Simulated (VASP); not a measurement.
Input of a VASP 6.6.1 run:

The input INCAR:

```
SYSTEM = ZrO
PREC = Accurate ; ENCUT = 600
EDIFF = 1E-6 ; ISMEAR = 0
SIGMA = 0.1 ; LREAL = .False.
LASPH = .True. ; NELM = 80
ALGO = Normal ; ISIF = 3
LWAVE = .False. ; LCHARG = .False.
GGA = PE ; IBRION = 2
NSW = 80 ; EDIFFG = -0.01
```

Contents of KPOINTS:

```
Automatic mesh
0
Gamma
  12 12 12
  0 0 0
```

The input POSCAR:

```
ZrO
1.0
    5.3098673792      0.0000000000      0.0000000000
   -2.6549336896      4.5984800411      0.0000000000
    0.0000000000      0.0000000000      3.1997659255
Zr O
3 3
Direct
    0.6666666667      0.3333333333      0.5000000000
    0.3333333333      0.6666666667      0.5000000000
    0.0000000000      0.0000000000      0.0000000000
    0.5947968804      0.5947968804      0.0000000000
    0.4052031196      0.0000000000      0.0000000000
    0.0000000000      0.4052031196      0.0000000000
```

Potentials or basis: VASP PAW PBE potentials, release 64 (Zr_sv, O).

Launch:

```console
$ cat potpaw_PBE.64/Zr_sv/POTCAR potpaw_PBE.64/O/POTCAR > POTCAR
$ mpirun -np 1 vasp_std > vasp.out
```

Problem. Predict the band gap on the k mesh.

Solution. Zero (bands 27 and 28 overlap by 0.58 eV).

Problem. Estimate the relaxed cell.

Solution. a = 5.312 Å, b = 5.312 Å, c = 3.200 Å, α = 90.00°, β = 90.00°, γ = 120.00°.

Final structure:
```cif
data_structure
_symmetry_space_group_name_H-M 'P 1'
_symmetry_Int_Tables_number 1
_cell_length_a 5.3121
_cell_length_b 5.3121
_cell_length_c 3.1998
_cell_angle_alpha 90.000
_cell_angle_beta 90.000
_cell_angle_gamma 120.000
_cell_volume 78.19
loop_
_atom_site_label
_atom_site_type_symbol
_atom_site_fract_x
_atom_site_fract_y
_atom_site_fract_z
_atom_site_occupancy
Zr1 Zr 0.66667 0.33333 0.50000 1
Zr2 Zr 0.33333 0.66667 0.50000 1
Zr3 Zr 0.00000 0.00000 0.00000 1
O1 O 0.59476 0.59476 0.00000 1
O2 O 0.40524 0.00000 0.00000 1
O3 O 0.00000 0.40524 0.00000 1
```

The PBE cell relaxation behind this (6 atoms in its input) took 10 min of wall time on one MPI rank of Intel Xeon Platinum 8375C (Ice Lake). The host was shared, so the time is rough.
